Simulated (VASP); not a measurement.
# WS2 (R3m) in VASP: a series of runs

The runs below take WS2 through single point, relaxation of cell and atoms, with PBE.

All numbers are computed with VASP 6.6.1; they aren't measurements. Logs are shortened: lines on timing, memory, paths and dates and some standing lists are left out, and cuts for length are marked.

## 1. The cell of the first run

It takes space group R3m (No. 160, trigonal). The conventional cell has a = 3.187 Å, b = 3.187 Å, c = 21.013 Å, α = 90.00°, β = 90.00°, γ = 120.00°. Within 3.2 Å of W (site symmetry 3m) lie 6 S at 2.42 Å and 6 W at 3.19 Å. Within 3.2 Å of S (site symmetry 3m) lie 3 W at 2.42 Å and 7 S at 3.14 to 3.19 Å. Within 3.2 Å of S (site symmetry 3m) lie 3 W at 2.42 Å and 7 S at 3.14 to 3.19 Å.

## 2. Single point, PBE

Input file INCAR:

```
PREC = Accurate
ENCUT = 520
EDIFF = 1E-6
ISMEAR = 0
SIGMA = 0.1
LREAL = F
LASPH = T
NELM = 60
ALGO = Normal
ISIF = 2
LWAVE = F
LCHARG = F
GGA = PE
NBANDS = 20
```

Input file KPOINTS:

```
regular mesh
0
Gamma
  6 6 6
```

Input file POSCAR:

```
WS2
1.0
    1.5936872871      0.9201157842      7.0043961456
   -1.5936872871      0.9201157842      7.0043961456
    0.0000000000     -1.8402315684      7.0043961456
W S
1 2
Direct
   -0.0006812777     -0.0006812777     -0.0006812777
    0.7407191496      0.7407191496      0.7407191496
    0.5912621281      0.5912621281      0.5912621281
```

Potentials or basis: VASP PAW PBE potentials, release 64 (W_sv, S).

Command:

```sh
> cat potpaw_PBE.64/W_sv/POTCAR potpaw_PBE.64/S/POTCAR > POTCAR
> mpirun -np 1 vasp_std > vasp.out
```

OUTCAR:

```text
PREC = Accurate
   ENCUT = 520
   EDIFF = 1E-6
   ISMEAR = 0
   LREAL = F
   LASPH = T
   NELM = 60
   ISIF = 2
   GGA = PE

 ion  position               nearest neighbor table
   1  0.999  0.999  0.999-   3 2.42   3 2.42   3 2.42   2 2.42   2 2.42   2 2.42
   2  0.741  0.741  0.741-   1 2.42   1 2.42   1 2.42
   3  0.591  0.591  0.591-   1 2.42   1 2.42   1 2.42

  LATTYP: Found a trigonal (rhomboedric) cell.
 ALAT       =     7.2421003576
 COS(alpha) =     0.9031483253

  Lattice vectors:

 A1 = (   1.5936872871,   0.9201157842,   7.0043961456)
 A2 = (  -1.5936872871,   0.9201157842,   7.0043961456)
 A3 = (   0.0000000000,  -1.8402315684,   7.0043961456)

Analysis of symmetry for initial positions (statically):
=====================================================================
 Subroutine PRICEL returns:
 Original cell was already a primitive cell.

 Routine SETGRP: Setting up the symmetry group for a
 trigonal (rhombohedral) supercell.

 Subroutine GETGRP returns: Found  6 space group operations
 (whereof  6 operations were pure point group operations)
 out of a pool of 12 trial point group operations.

The static configuration has the point symmetry C_3v.

Analysis of symmetry for dynamics (positions and initial velocities):
=====================================================================
 Subroutine PRICEL returns:
 Original cell was already a primitive cell.

 Routine SETGRP: Setting up the symmetry group for a
 trigonal (rhombohedral) supercell.

 Subroutine GETGRP returns: Found  6 space group operations
 (whereof  6 operations were pure point group operations)
 out of a pool of 12 trial point group operations.

The dynamic configuration has the point symmetry C_3v.

 Subroutine INISYM returns: Found  6 space group operations
 (whereof  6 operations are pure point group operations),
 and found     1 'primitive' translations

----------------------------------------------------------------------------------------

                                     Primitive cell

  volume of cell :      61.6265

  direct lattice vectors                    reciprocal lattice vectors
     1.593687287  0.920115784  7.004396146     0.313737836  0.181136624  0.047589161
    -1.593687287  0.920115784  7.004396146    -0.313737836  0.181136624  0.047589161
     0.000000000 -1.840231568  7.004396146     0.000000000 -0.362273248  0.047589161

  length of vectors
     7.242100358  7.242100358  7.242100358     0.365385597  0.365385597  0.365385597

  position of ions in fractional coordinates (direct lattice)
     0.999318722  0.999318722  0.999318722
     0.740719150  0.740719150  0.740719150
     0.591262128  0.591262128  0.591262128

  ion indices of the primitive-cell ions
   primitive index   ion index
                 1           1
                 2           2
                 3           3

----------------------------------------------------------------------------------------

 KPOINTS: regular mesh

Automatic generation of k-mesh.
 Grid dimensions read from file:
 generate k-points for:    6    6    6

 Generating k-lattice:

  Cartesian coordinates                     Fractional coordinates (reciprocal lattice)
     0.052289639  0.030189437  0.007931527     0.166666667 -0.000000000  0.000000000
    -0.052289639  0.030189437  0.007931527    -0.000000000  0.166666667  0.000000000
     0.000000000 -0.060378875  0.007931527     0.000000000  0.000000000  0.166666667

  Length of vectors
     0.060897599  0.060897599  0.060897599

  Shift w.r.t. Gamma in fractional coordinates (k-lattice)
     0.000000000  0.000000000  0.000000000

 Subroutine IBZKPT returns following result:
 ===========================================

 Found     32 irreducible k-points:

 Following reciprocal coordinates:
            Coordinates               Weight
  0.000000  0.000000  0.000000      1.000000
  0.166667 -0.000000  0.000000      6.000000
  0.333333 -0.000000 -0.000000      6.000000
  0.500000 -0.000000  0.000000      3.000000
  0.166667  0.166667  0.000000      6.000000
  0.333333  0.166667  0.000000     12.000000
[... 16 lines left out ...]
  0.500000  0.500000  0.166667      6.000000
 -0.333333  0.500000  0.166667     12.000000
 [... further k-points ...]
   k-points           NKPTS =     32   k-points in BZ     NKDIM =     32   number of bands    NBANDS=     20
   number of dos      NEDOS =    301   number of ions     NIONS =      3
   total plane-waves  NPLWV = 157464
   dimension x,y,z NGX =    54 NGY =   54 NGZ =   54
   dimension x,y,z NGXF=   108 NGYF=  108 NGZF=  108
   ions per type =               1   2
   NGX,Y,Z   is equivalent  to a cutoff of  12.40, 12.40, 12.40 a.u.
   NGXF,Y,Z  is equivalent  to a cutoff of  24.79, 24.79, 24.79 a.u.
 SYSTEM =  unknown system
   PREC   = accura    normal or accurate (medium, high low for compatibility)
   ISTART =      0    job   : 0-new  1-cont  2-samecut
   ICHARG =      2    charge: 1-file 2-atom 10-const
   ISPIN  =      1    spin polarized calculation?
   LNONCOLLINEAR =      F non collinear calculations
   LSORBIT =      F    spin-orbit coupling
   LASPH  =      T    aspherical Exc in radial PAW
   ENCUT  =  520.0 eV  38.22 Ry    6.18 a.u.  13.47 13.47 13.47*2*pi/ulx,y,z
   NELM   =     60;   NELMIN=  2; NELMDL= -5     # of ELM steps
   EDIFF  = 0.1E-05   stopping-criterion for ELM
   LREAL  =      F    real-space projection
   EDIFFG = 0.1E-04   stopping-criterion for IOM
   NSW    =      0    number of steps for IOM
   IBRION =     -1    ionic relax: 0-MD 1-quasi-New 2-CG
   NFREE  =      0    steps in history (QN), initial steepest desc. (CG)
   ISIF   =      2    stress and relaxation
   ISYM   =      2    0-nonsym 1-usesym 2-fastsym
   POTIM  = 0.5000    time-step for ionic-motion
   TEBEG  =    0.0;   TEEND  =   0.0 temperature during run
   PSTRESS=    0.0 pullay stress
   NELECT =      26.0000    total number of electrons
   NUPDOWN=      -1.0000    fix difference up-down
   EMIN   =  10.00;   EMAX   =-10.00  energy-range for DOS
   EFERMI =   0.00;   METHOD = LEGACY
   ISMEAR =     0;   SIGMA  =   0.10  broadening in eV -4-tet -1-fermi 0-gaus
   EFERMI_NEDOS =   21; number of points for ismear=-14 and -15
   IALGO  =     38    algorithm
   IMIX   =      4    mixing-type and parameters
     AMIX     =   0.40;   BMIX     =  1.00
     AMIX_MAG =   1.60;   BMIX_MAG =  1.00
  volume/ion in A,a.u.               =      20.54       138.63
  Fermi-wavevector in a.u.,A,eV,Ry     =   1.227845  2.320290 20.512178  1.507603
  Thomas-Fermi vector in A             =   2.362793
   LORBIT       =      0    0 simple, 1 ext, 2 COOP (PROOUT), +10 PAW based schemes
   GGA     = PE    functional components
   LHFCALC =     F    Hartree Fock is set to
   AEXX    =    0.0000 exact exchange contribution
   IVDW    =     0    specifies the selected vdW correction
   LEPSILON=     F    determine dielectric tensor
   LRPA    =     F    only Hartree local field effects (RPA)
 non-spin polarized calculation
 Gauss-broadening in eV      SIGMA  =   0.10
  energy-cutoff  :      520.00
  volume of cell :       61.63
 maximum number of plane-waves:      1672
 NGX is ok and might be reduce to    54
   NGX = 27   NGY = 27   NGZ = 27

 number of electron      26.0000000 magnetization

 Free energy of the ion-electron system (eV)
  ---------------------------------------------------
  ext. energy  EPLUGINS =         0.00000000
  ---------------------------------------------------
  free energy    TOTEN  =       -23.67718141 eV

  energy without entropy =      -23.67718141  energy(sigma->0) =      -23.67718141

 E-fermi :   5.8828     XC(G=0):  -9.9263

 val. band max:        5.4247219897   @ k =   0.5000   0.5000   0.5000
 cond. band min:       6.9503750578   @ k =  -0.1667   0.5000   0.1667
 fundamental gap:      1.5256530681
 Fermi energy:         5.8828212211

 k-point     1 :       0.0000    0.0000    0.0000
  band No.  band energies     occupation
      1     -68.8991      2.00000
      2     -33.1311      2.00000
      3     -32.9825      2.00000
      4     -32.9825      2.00000
      5      -9.6036      2.00000
      6      -7.9258      2.00000
[... 12 lines left out ...]
     19      12.4791      0.00000
     20      13.7579      0.00000

 k-point     2 :       0.1667   -0.0000    0.0000
  band No.  band energies     occupation
      1     -68.8950      2.00000
      2     -33.1162      2.00000
      3     -33.0653      2.00000
      4     -33.0019      2.00000
      5      -9.1662      2.00000
      6      -7.7723      2.00000
[... 12 lines left out ...]
     19      13.3492      0.00000
     20      14.6245      0.00000

 k-point     3 :       0.3333   -0.0000   -0.0000
  band No.  band energies     occupation
      1     -68.8869      2.00000
      2     -33.2274      2.00000
      3     -33.0863      2.00000
      4     -33.0403      2.00000
      5      -8.1394      2.00000
      6      -7.4211      2.00000
[... 12 lines left out ...]
     19      12.7176      0.00000
     20      13.4402      0.00000

 k-point     4 :       0.5000   -0.0000    0.0000
  band No.  band energies     occupation
      1     -68.8828      2.00000
      2     -33.3068      2.00000
      3     -33.0712      2.00000
      4     -33.0594      2.00000
      5      -7.4919      2.00000
      6      -7.2155      2.00000
[... 12 lines left out ...]
     19      12.4759      0.00000
     20      13.0595      0.00000

 k-point     5 :       0.1667    0.1667    0.0000
  band No.  band energies     occupation
      1     -68.8950      2.00000
      2     -33.1162      2.00000
      3     -33.0653      2.00000
      4     -33.0019      2.00000
      5      -9.1628      2.00000
      6      -7.7786      2.00000
[... 12 lines left out ...]
     19      13.3355      0.00000
     20      14.5666      0.00000
[... 353 lines left out ...]
      6      -7.2136      2.00000
[... 12 lines left out ...]
     19      13.6407      0.00000
     20      13.9178      0.00000

 k-point    22 :      -0.1667    0.3333    0.1667
  band No.  band energies     occupation
      1     -68.8828      2.00000
      2     -33.2664      2.00000
      3     -33.1014      2.00000
      4     -33.0713      2.00000
      5      -7.5139      2.00000
      6      -7.1997      2.00000
[... 12 lines left out ...]
     19      13.3455      0.00000
     20      14.0559      0.00000

 k-point    23 :       0.5000    0.5000    0.1667
  band No.  band energies     occupation
      1     -68.8869      2.00000
      2     -33.2274      2.00000
      3     -33.0863      2.00000
      4     -33.0403      2.00000
      5      -8.1133      2.00000
      6      -7.4569      2.00000
[... 12 lines left out ...]
     19      12.7066      0.00000
     20      14.0525      0.00000

 k-point    24 :      -0.3333    0.5000    0.1667
  band No.  band energies     occupation
      1     -68.8828      2.00000
      2     -33.2664      2.00000
      3     -33.1014      2.00000
      4     -33.0713      2.00000
      5      -7.4975      2.00000
      6      -7.2184      2.00000
[... 12 lines left out ...]
     19      13.4693      0.00000
     20      13.8415      0.00000

 [... further k-points ...]
[... 5 lines left out ...]
  --------------------------------------------------------------------------------------
  -------------------------------------------------------------------------------------
  Total        0.0395173      0.0395173      0.1046427      0.0000000      0.0000000      0.0000000
  in kB        1.0273770      1.0273770      2.7205208      0.0000000      0.0000000      0.0000000
  external PRESSURE =       1.5917582 kB  Pullay stress =       0.0000000 kB

 VOLUME and BASIS-vectors are now :
 -----------------------------------------------------------------------------
  energy-cutoff  :      520.00
  volume of cell :       61.63
      direct lattice vectors                 reciprocal lattice vectors
     1.593687287  0.920115784  7.004396146     0.313737836  0.181136624  0.047589161
    -1.593687287  0.920115784  7.004396146    -0.313737836  0.181136624  0.047589161
     0.000000000 -1.840231568  7.004396146     0.000000000 -0.362273248  0.047589161

 POSITION                                       TOTAL-FORCE (eV/Angst)
 -----------------------------------------------------------------------------------
      0.00000      0.00000     20.99887         0.000000     -0.000000      0.004539
      0.00000      0.00000     15.56487         0.000000      0.000000      0.014157
      0.00000      0.00000     12.42430         0.000000     -0.000000     -0.018696
 -----------------------------------------------------------------------------------
    total drift:                               -0.000000      0.000000      0.000188

  FREE ENERGIE OF THE ION-ELECTRON SYSTEM (eV)
  ---------------------------------------------------
  free  energy   TOTEN  =       -23.6771814117 eV

  energy  without entropy=      -23.6771814117  energy(sigma->0) =      -23.67718141
```

Run time: 1.7 min. Hardware: 1 thread of AMD EPYC 9R14 (Zen 4), shared host; peak memory 0.35 GiB.

Results:

| Item | Value |
| --- | --- |
| Free energy | -23.6772 eV |
| Pressure | 0.2 GPa |
| Largest force | 0.019 eV/Å |
| Band gap on the k mesh | 1.53 eV, indirect (least direct gap 1.81 eV) |

Forces on the atoms (eV/Å):
```
W    0.000  0.000  0.005
S    0.000  0.000  0.014
S    0.000  0.000 -0.019
```

Caveat: spin-orbit coupling is left out, which moves the levels of the heavy elements. A k mesh can miss the band edges.

## 3. Relaxation of cell and atoms, PBE

This run uses another cell than the first one, of 17.74 Å³/atom, 0.864 times its volume.

Input file INCAR:

```
SYSTEM = WS2
PREC = Accurate ; ENCUT = 600
EDIFF = 1E-6 ; ISMEAR = 0
SIGMA = 0.1 ; LREAL = .False.
LASPH = .True. ; NELM = 80
ALGO = Normal ; ISIF = 3
LWAVE = .False. ; LCHARG = .False.
GGA = PE ; IBRION = 2
NSW = 100 ; EDIFFG = -0.05
```

Input file KPOINTS:

```
regular mesh
0
Gamma
  6 6 6
  0 0 0
```

Input file POSCAR:

```
WS2
1.0
    1.5790003843      0.9116362969      6.1633300000
   -1.5790003843      0.9116362969      6.1633300000
    0.0000000000     -1.8232725938      6.1633300000
W S
1 2
Direct
    0.0000000000      0.0000000000      0.0000000000
    0.7503000000      0.7503000000      0.7503000000
    0.5810000000      0.5810000000      0.5810000000
```

Potentials or basis: VASP PAW PBE potentials, release 64 (W_sv, S).

Command:

```sh
> cat potpaw_PBE.64/W_sv/POTCAR potpaw_PBE.64/S/POTCAR > POTCAR
> mpirun -np 1 vasp_std > vasp.out
```

OUTCAR:

```text
SYSTEM = WS2
   PREC = Accurate
   ENCUT = 600
   EDIFF = 1E-6
   ISMEAR = 0
   LREAL = .False.
   LASPH = .True.
   NELM = 80
   ISIF = 3
   GGA = PE
   IBRION = 2
   NSW = 100
   EDIFFG = -0.05

 ion  position               nearest neighbor table
   1  0.000  0.000  0.000-   2 2.39   2 2.39   2 2.39   3 2.42   3 2.42   3 2.42
   2  0.750  0.750  0.750-   1 2.39   1 2.39   1 2.39
   3  0.581  0.581  0.581-   1 2.42   1 2.42   1 2.42

  LATTYP: Found a trigonal (rhomboedric) cell.
 ALAT       =     6.4273602389
 COS(alpha) =     0.8792939096

  Lattice vectors:

[... 367 lines left out ...]
--------------------------------------- Ionic step       20  -------------------------------------------

 number of electron      26.0000001 magnetization

 Free energy of the ion-electron system (eV)
  ---------------------------------------------------
  ext. energy  EPLUGINS =         0.00000000
  ---------------------------------------------------
  free energy    TOTEN  =       -23.67485232 eV

  energy without entropy =      -23.67485232  energy(sigma->0) =      -23.67485232

 E-fermi :   5.9840     XC(G=0): -10.0009

 val. band max:        5.5546160056   @ k =   0.5000   0.5000   0.5000
 cond. band min:       7.0578947076   @ k =  -0.3333   0.3333   0.0000
 fundamental gap:      1.5032787020
 Fermi energy:         5.9839837547

 k-point     1 :       0.0000    0.0000    0.0000
  band No.  band energies     occupation
      1     -68.7945      2.00000
      2     -33.0249      2.00000
      3     -32.8775      2.00000
      4     -32.8775      2.00000
      5      -9.4909      2.00000
      6      -7.8086      2.00000
[... 457 lines left out ...]
      4     -32.9654      2.00000
      5      -7.3837      2.00000
      6      -7.1092      2.00000
[... 9 lines left out ...]
     16       8.8406      0.00000
     17      10.0121      0.00000

 [... further k-points ...]
[... 5 lines left out ...]
  --------------------------------------------------------------------------------------
  -------------------------------------------------------------------------------------
  Total       -0.0110809     -0.0110809      0.0244116      0.0000000      0.0000000      0.0000000
  in kB       -0.2909226     -0.2909226      0.6409137      0.0000000      0.0000000      0.0000000
  external PRESSURE =       0.0196895 kB  Pullay stress =       0.0000000 kB
[... 18 lines left out ...]
  FREE ENERGIE OF THE ION-ELECTRON SYSTEM (eV)
  ---------------------------------------------------
  free  energy   TOTEN  =       -23.6748523231 eV

  energy  without entropy=      -23.6748523231  energy(sigma->0) =      -23.67485232

 reached required accuracy - stopping structural energy minimisation
```

Wall time 18 min (1 thread of AMD EPYC 9R14 (Zen 4), shared host); peak memory 0.41 GiB.

What came out:

```yaml
Free_energy: -23.6749 eV
Relaxed_volume: 20.34 Å³/atom
Relaxed_cell: a = 7.172 Å, b = 7.172 Å, c = 7.172 Å, α = 25.69°, β = 25.69°, γ = 25.69°
Space_group_after_relaxing_to_0.05_Å: R3m (No. 160)
Energy_gained_by_relaxing: 23.0 meV/atom
Ionic_steps: 20
Pressure_after_relaxing: 0.0 GPa
Largest_force_after_relaxing: 0.028 eV/Å
Band_gap_on_the_k_mesh: 1.50 eV, indirect (least direct gap 1.81 eV)
```

Forces in eV/Å, atoms in the order of the input:
```
W    0.000  0.000 -0.024
S    0.000  0.000 -0.004
S    0.000  0.000  0.028
```

The path:
| step | energy change (eV) | largest force (eV/Å) | pressure (GPa) | volume (Å³) |
| --- | --- | --- | --- | --- |
| 1 | 0.0000 | 0.6089 | 4.59 | 53.23 |
| 2 | 0.0591 | 1.5197 | -7.23 | 57.25 |
| 3 | -0.0239 | 0.3534 | 0.01 | 54.58 |
| 4 | -0.0239 | 0.3480 | 0.09 | 54.55 |
| 5 | -0.0293 | 0.2216 | 0.43 | 54.86 |
| 6 | -0.0298 | 0.2668 | 0.55 | 54.98 |
| 7 | -0.0336 | 0.1724 | 0.27 | 55.33 |
| 8 | -0.0401 | 0.1108 | -0.47 | 56.38 |
| 9 | -0.0408 | 0.2340 | -0.77 | 56.84 |
| 10 | -0.0442 | 0.2204 | -0.63 | 57.01 |
| 11 | -0.0527 | 0.1782 | -0.14 | 57.51 |
| 12 | -0.0620 | 0.1464 | 0.94 | 58.48 |
| 13 | -0.0516 | 0.4062 | 3.64 | 60.35 |
| 14 | -0.0619 | 0.2287 | 1.98 | 59.10 |
| 15 | -0.0656 | 0.0993 | 1.24 | 59.74 |
| 16 | -0.0671 | 0.1832 | -0.05 | 60.96 |
| 17 | -0.0674 | 0.1068 | 0.31 | 60.61 |
| 18 | -0.0680 | 0.0897 | 0.18 | 60.73 |
| 19 | -0.0687 | 0.0843 | -0.21 | 61.05 |
| 20 | -0.0689 | 0.0280 | 0.00 | 61.02 |

Final structure:
```xyz
3
Lattice="1.5942 0.9204 6.9312 -1.5942 0.9204 6.9312 0.0000 -1.8409 6.9312" Properties=species:S:1:pos:R:3 pbc="T T T"
W     0.0000    0.0000   20.7801
S     0.0000    0.0000   15.4195
S     0.0000    0.0000   12.2767
```

Caveat: spin-orbit coupling is left out, which moves the levels of the heavy elements; the volume moved by +15 % from the deposited cell, more than functionals usually miss; the relaxation stopped at a loose force limit of 0.05 eV/Å, so its end isn't a converged minimum.
